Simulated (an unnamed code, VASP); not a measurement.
One calculation of Ta5Ti3, two programs

INCAR

```
SYSTEM = Ta5Ti3
PREC     = Accurate       ! precision mode
ENCUT    = 600            ! plane-wave cutoff, eV
EDIFF    = 1E-6           ! SCF threshold, eV
ISMEAR   = 0              ! smearing method
SIGMA    = 0.2            ! smearing width, eV
LREAL    = .False.        ! projectors in reciprocal space
LASPH    = .True.         ! aspherical terms in the spheres
NELM     = 60             ! most SCF steps
ALGO     = Fast           ! electronic algorithm
ISIF     = 3              ! what is computed and relaxed
LWAVE    = .False.        ! write WAVECAR
LCHARG   = .False.        ! write CHGCAR
GGA      = PE             ! functional
IBRION   = 2              ! ionic algorithm
NSW      = 36             ! ionic steps
EDIFFG   = -0.08          ! ionic threshold
```

KPOINTS

```
Automatic mesh
0
Gamma
  6 6 1
  0 0 0
```

Contents of POSCAR:

```
Ta5Ti3
1.0
    1.6400000000     -2.3200000000      0.0000000000
    1.6400000000      2.3200000000      0.0000000000
    0.0000000000      0.0000000000     18.5700000000
Ti Ta
3 5
Direct
    0.0000000000      0.0000000000      0.5000000000
    0.5000000000      0.5000000000      0.6250000000
    0.5000000000      0.5000000000      0.3750000000
    0.0000000000      0.0000000000      0.7500000000
    0.0000000000      0.0000000000      0.2500000000
    0.5000000000      0.5000000000      0.1250000000
    0.0000000000      0.0000000000      0.0000000000
    0.5000000000      0.5000000000      0.8750000000
```

Input for the unnamed code:

```yaml
crystal:
  lattice:
    - [1.64, -2.32, 0.0]
    - [1.64, 2.32, 0.0]
    - [0.0, 0.0, 18.57]
  atoms:
    - { symbol: Ti, position: [0.0, 0.0, 0.5] }
    - { symbol: Ti, position: [0.5, 0.5, 0.625] }
    - { symbol: Ti, position: [0.5, 0.5, 0.375] }
    - { symbol: Ta, position: [0.0, 0.0, 0.75] }
    - { symbol: Ta, position: [0.0, 0.0, 0.25] }
    - { symbol: Ta, position: [0.5, 0.5, 0.125] }
    - { symbol: Ta, position: [0.0, 0.0, 0.0] }
    - { symbol: Ta, position: [0.5, 0.5, 0.875] }
basis:
  ecutwfc: 420
kpoints:
  mp_grid: { grid: [6, 6, 1] }
hamiltonian:
  xc: pbe
scf:
  occupations: { method: gaussian, width: 0.2 }
  lower_state_search: "off"
output:
  forces: true
  stress: true
  eigenvalues: true
relax:
  adjacent_minimum: "off"
  f_tol: 0.08
  max_steps: 16
  cell: { stress_tol: 0.8 }
```

Alike in both runs: task relaxation of cell and atoms; functional PBE; k mesh 6 × 6 × 1; occupations gaussian, width 0.2 eV; no spin polarisation.

|  | VASP | unnamed code |
| --- | --- | --- |
| version | VASP 6.6.1 | unnamed code |
| potentials or method | VASP PAW PBE potentials, release 64 (Ti_sv, Ta_pv) | scalar-relativistic, plane waves, PAW |
| plane-wave cutoff (eV) | 600 | 420 |
| valence electrons in the cell | 91 | 101 |

```tsv
	VASP	unnamed code	unnamed code less VASP
gap on the k mesh at the Fermi level, each at its own relaxed structure (eV)	none	none	-
relaxed volume (Å³/atom)	18.04	18.04	+0.002
relaxed length of the cell vector where the two differ most in proportion (Å)	18.291	18.548	+0.2576
```

A gap of «none» marks a metal or a gap that the smearing closes. VASP's potentials hold 91 valence electrons a cell and the unnamed code's 101, so a difference there can come from the potentials and not from the codes.

The k mesh is coarse, so the values compare programs but aren't converged. Neither program's run includes spin-orbit coupling.

Cost of the runs:

- unnamed code: 30 s of wall time on 1 thread of an Intel Xeon Platinum 8259CL (Skylake/Cascade Lake), started by `dft run input.yaml --threads 1 --pin off --max-ram 2560MiB --backend cpu --events-out ev --progress --plain --runs-dir out`.

Each run was timed once on a shared host, so it is rough. The unnamed code's time covers its whole relaxation, of 4 steps. The unnamed code was a development build. These times show the scale of the cost.
